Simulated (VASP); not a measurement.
A run of VASP 6.6.1:

The input INCAR:

```
PREC = Accurate
ENCUT = 520
EDIFF = 1E-7
ISMEAR = 0
SIGMA = 0.2
LREAL = False
LASPH = True
NELM = 100
ALGO = Normal
ISIF = 2
LWAVE = False
LCHARG = True
GGA = PE
LELF = True
LVHAR = True
NBANDS = 32
```

Contents of KPOINTS:

```
regular mesh
0
Gamma
  4 4 4
```

POSCAR

```
SiB2
1.0
    5.0814532677     -2.3959680038      0.1950615144
    5.0814532677      2.3959680038      0.1950615144
   -3.1933151020      0.0000000000      4.7628002492
Si B
4 8
Direct
    0.6163965284      0.1220941143      0.7240720743
    0.3836034716      0.8779058857      0.2759279257
    0.8779058857      0.3836034716      0.2759279257
    0.1220941143      0.6163965284      0.7240720743
    0.2095786658      0.2095786658      0.0521478519
    0.8002586155      0.4267368515      0.8913881767
    0.4267368515      0.8002586155      0.8913881767
    0.7904213342      0.7904213342      0.9478521481
    0.1997413845      0.5732631485      0.1086118233
    0.5732631485      0.1997413845      0.1086118233
    0.0289608800      0.0289608800      0.6753561559
    0.9710391200      0.9710391200      0.3246438441
```

Potentials or basis: VASP PAW PBE potentials, release 64 (Si, B).

Command:

```console
$ cat potpaw_PBE.64/Si/POTCAR potpaw_PBE.64/B/POTCAR > POTCAR
$ mpirun -np 1 vasp_std > vasp.out
```

Hardware: 1 thread of Oxide Virtual Turin-like Processor, on a shared host.

Question: Estimate the wall time of this run.

Answer: Wall time 2.4 min on 1 thread of Oxide Virtual Turin-like Processor (shared host), peak memory 0.25 GiB. Counts: scf iterations 15, k points 24.
